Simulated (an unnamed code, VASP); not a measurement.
# Two plane-wave programs on SbBr

```
Sb Br
1.0
     3.77039    0.00000    0.00000
     0.00000    3.77039    0.00000
     0.00000    0.00000    3.77039
Sb Br
1 1
Direct
  0.50000 0.50000 0.50000
  0.00000 0.00000 0.00000
```

Alike in both runs: functional PBE; k mesh 4 × 4 × 4; occupations gaussian, width 0.1 eV; no spin polarisation.

The unnamed code relaxed the structure, and its values are those at the end. VASP's run is a single point on that final structure, the one shown.

|  | VASP | unnamed code |
| --- | --- | --- |
| version | VASP 6.6.1 | unnamed code |
| potentials or method | VASP PAW PBE potentials, release 64 (Sb, Br) | scalar-relativistic, plane waves, PAW |
| plane-wave cutoff (eV) | 500 | 420 |
| valence electrons in the cell | 12 | 22 |

|  | VASP | unnamed code | unnamed code less VASP |
| --- | --- | --- | --- |
| gap on the k mesh at the Fermi level (eV) | none | none | - |
| pressure (GPa) | -0.1 | 0.0 | +0.14 |

A gap of «none» marks a metal or a gap that the smearing closes. With one functional, cell and mesh, what is left measures potentials, basis and numerics. VASP's potentials hold 12 valence electrons a cell and the unnamed code's 22, so a difference there can come from the potentials and not from the codes.

The k mesh is coarse, so the values compare programs but aren't converged. Spin-orbit coupling is off throughout.

Time and hardware:

|  | unnamed code | VASP |
| --- | --- | --- |
| wall time | 17 s | not given |
| run on | 1 thread | 1 core |
| processor | AMD EPYC 7571 | Intel Xeon 8259CL |
| launch command | `dft run input.yaml --threads 1 --pin off --max-ram 2560MiB --backend cpu --events-out ev --progress --plain --runs-dir out` | `mpirun -np 1 vasp_std > vasp.out` |

Each time is that of a single run on a shared host, so it is rough. The unnamed code's time covers its whole relaxation, of 6 steps. The unnamed code was a development build. These times show the scale of the cost.
